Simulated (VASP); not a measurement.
## FeO (Wuestite): single point with PBEsol

Crystal: FeO (Wuestite).

```xyz
2
Lattice="1.5188 0.8769 2.5196 -1.5188 0.8769 2.5196 0.0000 -1.7538 2.5196" Properties=species:S:1:pos:R:3 pbc="T T T"
Fe    0.0000    0.0000    0.0000
O     0.0000    0.0000    3.7794
```

```yaml
Program: VASP 6.6.1
Task: single point
Functional: PBEsol
Potentials_or_basis: VASP PAW PBE potentials, release 64 (Fe, O)
Cutoff: 520 eV
k_mesh: 11 × 11 × 11
Occupations: fermi-dirac, width 0.05 eV
Spin: no spin polarisation
```

| Item | Value |
| --- | --- |
| Pressure | -33.9 GPa |
| Band gap on the k mesh | zero (band 7 reaches 5.35 eV, above the bottom of band 8 at 4.41 eV) |

Stress tensor (GPa, compression positive):
```
-34.17   0.00   0.00
  0.00 -34.17   0.00
  0.00   0.00 -33.46
```

Levels at points of the mesh, in eV from the Fermi level:
```csv
k point,band 5,band 6,band 7,band 8,band 9,band 10
"(0.00, 0.00, 0.00)",-1.32,-1.24,-1.24,-0.89,-0.89,0.89
```

Wall time 14 s on 1 thread of Intel(R) Xeon(R) 6975P-C (Granite Rapids), with other jobs on the host, peak memory 0.17 GiB.

Caveat: the PAW data sets were made with another functional, which shifts forces and pressure a little; the run has no spin polarisation; semilocal functionals often make such compounds metallic where correlation or magnetic order opens a gap, which also shifts bond lengths. With open d or f shells a metallic result of PBEsol can be an artefact of self-interaction; +U or a hybrid may open a gap.
